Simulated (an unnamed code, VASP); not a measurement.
One calculation of KF, two programs

The input INCAR:

```
ALGO = Normal ; EDIFF = 1E-6
ENCUT = 600 ; GGA = PE
GGA_COMPAT = False ; ISIF = 2
ISMEAR = 0 ; LASPH = True
LCHARG = True ; LELF = True
LREAL = False ; LVHAR = True
LWAVE = False ; NBANDS = 15
NELM = 120 ; PREC = Accurate
SIGMA = 0.01
```

KPOINTS

```
k-points
0
Gamma
  6 6 6
```

File POSCAR:

```
KF
1.0
    3.1788707423      0.0000000000      0.0000000000
    0.0000000000      3.1788707423      0.0000000000
    0.0000000000      0.0000000000      3.1788707423
K F
1 1
Direct
    0.0000000000      0.0000000000      0.0000000000
    0.5000000000      0.5000000000      0.5000000000
```

Input for the unnamed code:

```yaml
crystal:
  lattice:
    - [3.1788707423, 0.0, 0.0]
    - [0.0, 3.1788707423, 0.0]
    - [0.0, 0.0, 3.1788707423]
  atoms:
    - { symbol: K, position: [0.0, 0.0, 0.0] }
    - { symbol: F, position: [0.5, 0.5, 0.5] }
kpoints:
  mp_grid: { grid: [6, 6, 6] }
hamiltonian:
  xc: pbe
scf:
  occupations: { method: fixed }
  n_extra_bands: 4
output:
  forces: true
  stress: true
  eigenvalues: true
basis:
  ecutwfc: 600
```

Alike in both runs: task single point; functional PBE; k mesh 6 × 6 × 6; no spin polarisation.

```csv
,VASP,unnamed code
version,VASP 6.6.1,unnamed code
potentials or method,"VASP PAW PBE potentials, release 64 (K_sv, F)",plane waves
plane-wave cutoff (eV),600,600
occupations,"gaussian, width 0.01 eV",fixed
valence electrons in the cell,16,16
```

```csv
,VASP,unnamed code,unnamed code less VASP
gap on the k mesh at the Fermi level (eV),6.80,6.81,+0.016
pressure (GPa),3.0,2.9,-0.02
```

Run times:

- unnamed code: 0.95 s of wall time on 4 threads (processor not recorded), started by `dft run input.yaml --threads 4 --pin off --max-ram 3686MiB --backend cpu --events-out ev --progress --plain --runs-dir out`.

Each time is that of a single run on a shared host, so it is rough. A run may also have computed things that aren't shown. The unnamed code was a development build. These times show the scale of the cost.
